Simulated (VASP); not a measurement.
# B4N3 (P-62m) in VASP: single point with PBE

Aim: the single point of B4N3 with PBE.

Program: VASP 6.6.1. These are calculated values, not measurements. Logs are shortened: lines on timing, memory, paths and dates and some standing lists are left out, and cuts for length are marked.

## Step 1: The cell of the first run

The structure is hexagonal, space group P-62m (No. 189). The conventional cell has a = 4.343 Å, b = 4.343 Å, c = 6.210 Å, α = 90.00°, β = 90.00°, γ = 120.00°. Within 1.9 Å of B (site symmetry m2m) lie 3 N at 1.45 Å. Within 4.5 Å of B (site symmetry -62m) lie 12 N at 3.43 to 4.25 Å and 18 B at 3.43 to 4.34 Å. Within 1.9 Å of N (site symmetry m2m) lie 3 B at 1.45 Å.

## Step 2: Single point, PBE, collinear spin

INCAR reads:

```
PREC     = Accurate       # precision mode
ENCUT    = 520            # plane-wave cutoff, eV
EDIFF    = 1E-6           # SCF threshold, eV
ISMEAR   = 0              # smearing method
SIGMA    = 0.1            # smearing width, eV
LREAL    = False          # projectors in reciprocal space
LASPH    = True           # aspherical terms in the spheres
NELM     = 150            # most SCF steps
ALGO     = Normal         # electronic algorithm
ISIF     = 2              # what is computed and relaxed
LWAVE    = False          # write WAVECAR
LCHARG   = False          # write CHGCAR
ISPIN    = 2              # spin polarisation
MAGMOM   = 0 0 0 0.78 0 0 0 # initial moments
LORBIT   = 11             # projections on sites
GGA      = PE             # functional
NBANDS   = 26             # bands
```

KPOINTS reads:

```
regular mesh
0
Gamma
  12 12 6
```

POSCAR reads:

```
B4N3
1.0
    4.3425601238      0.0000000000      0.0000000000
   -2.1712800619      3.7607673847      0.0000000000
    0.0000000000      0.0000000000      6.2095924365
B N
4 3
Direct
    0.6665329176      0.6665329176      0.5000000000
    0.0000000000      0.3334670824      0.5000000000
    0.3334670824      0.0000000000      0.5000000000
    0.0000000000      0.0000000000      0.0000000000
    0.0000000000      0.6668460507      0.5000000000
    0.6668460507      0.0000000000      0.5000000000
    0.3331539493      0.3331539493      0.5000000000
```

Potentials or basis: VASP PAW PBE potentials, release 64 (B, N).

Run with:

```sh
> cat potpaw_PBE.64/B/POTCAR potpaw_PBE.64/N/POTCAR > POTCAR
> mpirun -np 1 vasp_std > vasp.out
```

OUTCAR:

```text
PREC = Accurate
   ENCUT = 520
   EDIFF = 1E-6
   ISMEAR = 0
   LREAL = False
   LASPH = True
   NELM = 150
   ISIF = 2
   ISPIN = 2
   LORBIT = 11
   GGA = PE

 ion  position               nearest neighbor table
   1  0.667  0.667  0.500-   5 1.45   6 1.45   7 1.45
   2  0.000  0.333  0.500-   7 1.45   6 1.45   5 1.45
   3  0.333  0.000  0.500-   5 1.45   7 1.45   6 1.45
   4  0.000  0.000  0.000-
   5  0.000  0.667  0.500-   1 1.45   3 1.45   2 1.45
   6  0.667  0.000  0.500-   1 1.45   2 1.45   3 1.45
   7  0.333  0.333  0.500-   2 1.45   3 1.45   1 1.45

  LATTYP: Found a hexagonal cell.
 ALAT       =     4.3425601238
 C/A-ratio  =     1.4299381608

  Lattice vectors:

 A1 = (   4.3425601238,   0.0000000000,   0.0000000000)
 A2 = (  -2.1712800619,   3.7607673847,   0.0000000000)
 A3 = (   0.0000000000,   0.0000000000,   6.2095924365)

Analysis of symmetry for initial positions (statically):
=====================================================================
 Subroutine PRICEL returns:
 Original cell was already a primitive cell.

 Routine SETGRP: Setting up the symmetry group for a
 hexagonal supercell.

 Subroutine GETGRP returns: Found 12 space group operations
 (whereof 12 operations were pure point group operations)
 out of a pool of 24 trial point group operations.

The static configuration has the point symmetry D_3h.

Analysis of symmetry for dynamics (positions and initial velocities):
=====================================================================
 Subroutine PRICEL returns:
 Original cell was already a primitive cell.

 Routine SETGRP: Setting up the symmetry group for a
 hexagonal supercell.

 Subroutine GETGRP returns: Found 12 space group operations
 (whereof 12 operations were pure point group operations)
 out of a pool of 24 trial point group operations.

The dynamic configuration has the point symmetry D_3h.

Analysis of structural, dynamic, and magnetic symmetry:
=====================================================================
 Subroutine PRICEL returns:
 Original cell was already a primitive cell.

 Routine SETGRP: Setting up the symmetry group for a
 hexagonal supercell.

 Subroutine GETGRP returns: Found 12 space group operations
 (whereof 12 operations were pure point group operations)
 out of a pool of 24 trial point group operations.

The overall configuration has the point symmetry D_3h.

 Subroutine INISYM returns: Found 12 space group operations
 (whereof 12 operations are pure point group operations),
 and found     1 'primitive' translations

----------------------------------------------------------------------------------------

                                     Primitive cell

  volume of cell :     101.4111

  direct lattice vectors                    reciprocal lattice vectors
     4.342560124  0.000000000  0.000000000     0.230278907  0.132951589  0.000000000
    -2.171280062  3.760767385  0.000000000     0.000000000  0.265903178  0.000000000
     0.000000000  0.000000000  6.209592437     0.000000000  0.000000000  0.161041165

  length of vectors
     4.342560124  4.342560124  6.209592437     0.265903178  0.265903178  0.161041165

  position of ions in fractional coordinates (direct lattice)
     0.666532918  0.666532918  0.500000000
     1.000000000  0.333467082  0.500000000
     0.333467082  0.000000000  0.500000000
     0.000000000  0.000000000  0.000000000
     1.000000000  0.666846051  0.500000000
     0.666846051  0.000000000  0.500000000
     0.333153949  0.333153949  0.500000000

  ion indices of the primitive-cell ions
   primitive index   ion index
                 1           1
                 2           2
                 3           3
                 4           4
                 5           5
                 6           6
                 7           7

----------------------------------------------------------------------------------------

 KPOINTS: regular mesh
[... 30 lines left out ...]
  0.416667  0.000000  0.000000      6.000000
[... 16 lines left out ...]
  0.250000  0.000000  0.166667     12.000000
  0.333333  0.000000  0.166667     12.000000
 [... further k-points ...]
   k-points           NKPTS =     76   k-points in BZ     NKDIM =     76   number of bands    NBANDS=     26
   number of dos      NEDOS =    301   number of ions     NIONS =      7
   total plane-waves  NPLWV =  49152
   dimension x,y,z NGX =    32 NGY =   32 NGZ =   48
   dimension x,y,z NGXF=    64 NGYF=   64 NGZF=   96
   ions per type =               4   3
   NGX,Y,Z   is equivalent  to a cutoff of  12.25, 12.25, 12.85 a.u.
   NGXF,Y,Z  is equivalent  to a cutoff of  24.50, 24.50, 25.70 a.u.
 SYSTEM =  unknown system
   PREC   = accura    normal or accurate (medium, high low for compatibility)
   ISTART =      0    job   : 0-new  1-cont  2-samecut
   ICHARG =      2    charge: 1-file 2-atom 10-const
   ISPIN  =      2    spin polarized calculation?
   LNONCOLLINEAR =      F non collinear calculations
   LSORBIT =      F    spin-orbit coupling
   LASPH  =      T    aspherical Exc in radial PAW
   ENCUT  =  520.0 eV  38.22 Ry    6.18 a.u.   8.07  8.07 11.55*2*pi/ulx,y,z
   NELM   =    150;   NELMIN=  2; NELMDL= -5     # of ELM steps
   EDIFF  = 0.1E-05   stopping-criterion for ELM
   LREAL  =      F    real-space projection
   EDIFFG = 0.1E-04   stopping-criterion for IOM
   NSW    =      0    number of steps for IOM
   IBRION =     -1    ionic relax: 0-MD 1-quasi-New 2-CG
   NFREE  =      0    steps in history (QN), initial steepest desc. (CG)
   ISIF   =      2    stress and relaxation
   ISYM   =      2    0-nonsym 1-usesym 2-fastsym
   POTIM  = 0.5000    time-step for ionic-motion
   TEBEG  =    0.0;   TEEND  =   0.0 temperature during run
   PSTRESS=    0.0 pullay stress
   NELECT =      27.0000    total number of electrons
   NUPDOWN=      -1.0000    fix difference up-down
   EMIN   =  10.00;   EMAX   =-10.00  energy-range for DOS
   EFERMI =   0.00;   METHOD = LEGACY
   ISMEAR =     0;   SIGMA  =   0.10  broadening in eV -4-tet -1-fermi 0-gaus
   EFERMI_NEDOS =   21; number of points for ismear=-14 and -15
   IALGO  =     38    algorithm
   IMIX   =      4    mixing-type and parameters
     AMIX     =   0.40;   BMIX     =  1.00
     AMIX_MAG =   1.60;   BMIX_MAG =  1.00
  volume/ion in A,a.u.               =      14.49        97.77
  Fermi-wavevector in a.u.,A,eV,Ry     =   1.053176  1.990214 15.091306  1.109180
  Thomas-Fermi vector in A             =   2.188287
   LORBIT       =     11    0 simple, 1 ext, 2 COOP (PROOUT), +10 PAW based schemes
   GGA     = PE    functional components
   LHFCALC =     F    Hartree Fock is set to
   AEXX    =    0.0000 exact exchange contribution
   IVDW    =     0    specifies the selected vdW correction
   LEPSILON=     F    determine dielectric tensor
   LRPA    =     F    only Hartree local field effects (RPA)
 spin polarized calculation
 Gauss-broadening in eV      SIGMA  =   0.10
  energy-cutoff  :      520.00
  volume of cell :      101.41
 maximum number of plane-waves:      2754
   NGX = 17   NGY = 17   NGZ = 23

 number of electron      27.0000000 magnetization       0.9999636

 Free energy of the ion-electron system (eV)
  ---------------------------------------------------
  ext. energy  EPLUGINS =         0.00000000
  ---------------------------------------------------
  free energy    TOTEN  =       -53.57489915 eV

  energy without entropy =      -53.56732717  energy(sigma->0) =      -53.57111316

 E-fermi :   1.4905     XC(G=0):  -7.9407

 val. band max:        1.4886959931   @ k =   0.1667   0.0833   0.0000
 cond. band min:       1.4949289360   @ k =   0.2500   0.0833   0.5000
 fundamental gap:      0.0062329429
 Fermi energy:         1.4905381906

 spin component 1

 k-point     1 :       0.0000    0.0000    0.0000
  band No.  band energies     occupation
      1     -18.3914      1.00000
      2     -14.7407      1.00000
      3     -14.7407      1.00000
      4      -8.6459      1.00000
      5      -8.6210      1.00000
      6      -7.9013      1.00000
[... 661 lines left out ...]
     24      10.9551      0.00000
     25      11.1886      0.00000

 [... further k-points ...]

 spin component 2

 k-point     1 :       0.0000    0.0000    0.0000
  band No.  band energies     occupation
      1     -18.3846      1.00000
      2     -14.7319      1.00000
      3     -14.7319      1.00000
      4      -8.6421      1.00000
      5      -8.6173      1.00000
      6      -7.8969      1.00000
[... 661 lines left out ...]
     24      11.0028      0.00000
     25      11.4057      0.00000

 [... further k-points ...]

 [bands above 25 left out]

------------------------ aborting loop because EDIFF is reached ----------------------------------------

  FORCE on cell =-STRESS in cart. coord.  units (eV):
  Direction    XX          YY          ZZ          XY          YZ          ZX
  --------------------------------------------------------------------------------------
  -------------------------------------------------------------------------------------
  Total        0.0561681      0.0561681     -0.0383355      0.0000000      0.0000000      0.0000000
  in kB        0.8873900      0.8873900     -0.6056570      0.0000000      0.0000000      0.0000000
  external PRESSURE =       0.3897077 kB  Pullay stress =       0.0000000 kB

 VOLUME and BASIS-vectors are now :
 -----------------------------------------------------------------------------
  energy-cutoff  :      520.00
  volume of cell :      101.41
      direct lattice vectors                 reciprocal lattice vectors
     4.342560124  0.000000000  0.000000000     0.230278907  0.132951589  0.000000000
    -2.171280062  3.760767385  0.000000000     0.000000000  0.265903178  0.000000000
     0.000000000  0.000000000  6.209592437     0.000000000  0.000000000  0.161041165

 POSITION                                       TOTAL-FORCE (eV/Angst)
 -----------------------------------------------------------------------------------
      1.44723      2.50668      3.10480        -0.000393     -0.000681      0.000000
     -0.72405      1.25409      3.10480        -0.000393      0.000681      0.000000
      1.44810      0.00000      3.10480         0.000786      0.000000      0.000000
      0.00000      0.00000      0.00000        -0.000000      0.000000      0.000000
     -1.44791      2.50785      3.10480        -0.000036      0.000063      0.000000
      2.89582      0.00000      3.10480         0.000072      0.000000     -0.000000
      0.72337      1.25291      3.10480        -0.000036     -0.000063     -0.000000
 -----------------------------------------------------------------------------------
    total drift:                               -0.000007     -0.000012      0.000002

  FREE ENERGIE OF THE ION-ELECTRON SYSTEM (eV)
  ---------------------------------------------------
  free  energy   TOTEN  =       -53.5748991515 eV

  energy  without entropy=      -53.5673271696  energy(sigma->0) =      -53.57111316

 total charge

# of ion       s       p       d       tot
------------------------------------------
    1        0.742   1.419   0.000   2.162
    2        0.742   1.419   0.000   2.162
    3        0.742   1.419   0.000   2.162
    4        0.950   0.378   0.000   1.328
    5        1.227   2.788   0.000   4.015
    6        1.227   2.788   0.000   4.015
    7        1.227   2.788   0.000   4.015
--------------------------------------------------
tot          6.857  12.999   0.000  19.857

 magnetization (x)

# of ion       s       p       d       tot
------------------------------------------
    1       -0.000  -0.000   0.000  -0.000
    2       -0.000  -0.000   0.000  -0.000
    3       -0.000  -0.000   0.000  -0.000
    4        0.019   0.361   0.000   0.380
    5        0.001   0.004   0.000   0.005
    6        0.001   0.004   0.000   0.005
    7        0.001   0.004   0.000   0.005
--------------------------------------------------
tot          0.022   0.373   0.000   0.395
```

It took 6.7 min on 1 thread of Intel Xeon Platinum 8488C (Sapphire Rapids), shared host; peak memory 0.43 GiB.

Results:

- Free energy: -53.5749 eV
- Pressure: 0.0 GPa
- Band gap on the k mesh: zero (filled and empty bands overlap)
- Net moment: 1.00 μB per cell
- Site moments: B -0.00, +0.38 (each value once); N +0.01 μB
- Valence electrons inside the program's atomic spheres: B 2.16, 1.33 (each value once); N 4.01

Caveat: this functional lacks dispersion, which binds layers or chains, so the pressure and a relaxed spacing across them are unreliable.
